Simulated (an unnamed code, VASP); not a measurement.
Ag in VASP and in the unnamed code

```xyz
4
Lattice="2.9034 0.0000 0.0000 -1.4517 2.5144 0.0000 0.0000 0.0000 9.4834" Properties=species:S:1:pos:R:3 pbc="T T T"
Ag    0.0000    0.0000    0.0000
Ag    0.0000    0.0000    4.7417
Ag    0.0000    1.6763    2.3708
Ag    1.4517    0.8381    7.1125
```

Alike in both runs: task single point; functional r2SCAN; k mesh 24 × 24 × 6; occupations gaussian, width 0.1 eV; no spin polarisation.

|  | VASP | unnamed code |
| --- | --- | --- |
| version | VASP 6.6.1 | unnamed code |
| potentials or method | VASP PAW PBE potentials, release 64 (Ag) | scalar-relativistic, plane waves, PAW |
| plane-wave cutoff (eV) | 550 | 500 |
| valence electrons in the cell | 44 | 76 |

```csv
,VASP,unnamed code,unnamed code less VASP
gap on the k mesh at the Fermi level (eV),none,none,-
pressure (GPa),0.0,-0.1,-0.10
"traceless stress, the component that is largest in VASP (GPa)",0.13,0.14,+0.002
```

VASP's potentials were made for PBE, not for r2SCAN. A gap of «none» marks a metal or a gap that the smearing closes. VASP's potentials hold 44 valence electrons a cell and the unnamed code's 76, so a difference there can come from the potentials and not from the codes.

Run times:

- unnamed code: 146 s of wall time on 1 thread of an AMD EPYC (Zen 3), started by `dft run input.yaml --threads 1 --pin off --max-ram 2560MiB --backend cpu --events-out ev --progress --plain --runs-dir out`.

Each time is that of a single run on a host shared with other jobs, which can slow it. A run may also have computed things that aren't shown. The unnamed code was a development build.
